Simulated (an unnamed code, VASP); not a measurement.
BaTiO3: VASP beside the unnamed code

```
CELL_PARAMETERS angstrom
3.99397 0.00000 0.00000
0.00000 3.99397 0.00000
0.00000 0.00000 4.15387
ATOMIC_POSITIONS crystal
Ba 0.00000 0.00000 0.00000
Ti 0.50000 0.50000 0.50000
O 0.50000 0.50000 0.00000
O 0.50000 0.00000 0.50000
O 0.00000 0.50000 0.50000
```

Change from the starting cell: strain +0.000 along x and y, +0.040 along z, atoms carried along.

Alike in both runs: task single point; functional r2SCAN; k mesh 8 × 8 × 8; occupations gaussian, width 0.05 eV; no spin polarisation.

|  | VASP | unnamed code |
| --- | --- | --- |
| version | VASP 6.6.1 | unnamed code |
| potentials or method | VASP PAW PBE potentials, release 64 (Ba_sv, Ti_sv, O) | scalar-relativistic, plane waves, PAW |
| plane-wave cutoff (eV) | 520 | 500 |
| valence electrons in the cell | 40 | 40 |

```tsv
	VASP	unnamed code	unnamed code less VASP
gap on the k mesh at the Fermi level (eV)	1.99	2.00	+0.014
least direct gap on the mesh (eV)	2.20	2.19	-0.016
pressure (GPa)	-4.4	-6.1	-1.72
traceless stress, the component that is largest in VASP (GPa)	-4.32	-4.14	+0.175
```

VASP's potentials were made for PBE, not for r2SCAN.

Neither program's run includes spin-orbit coupling.

How long it took:

- unnamed code: 8.1 s of wall time on 2 threads of an Arm Neoverse V2, started by `dft run input.yaml --threads 2 --pin off --max-ram 5120MiB --backend cpu --events-out ev --progress --plain --runs-dir out`.

Each time is that of a single run on a shared host, so it is rough. A time includes anything else that the run computed. The unnamed code was a development build.
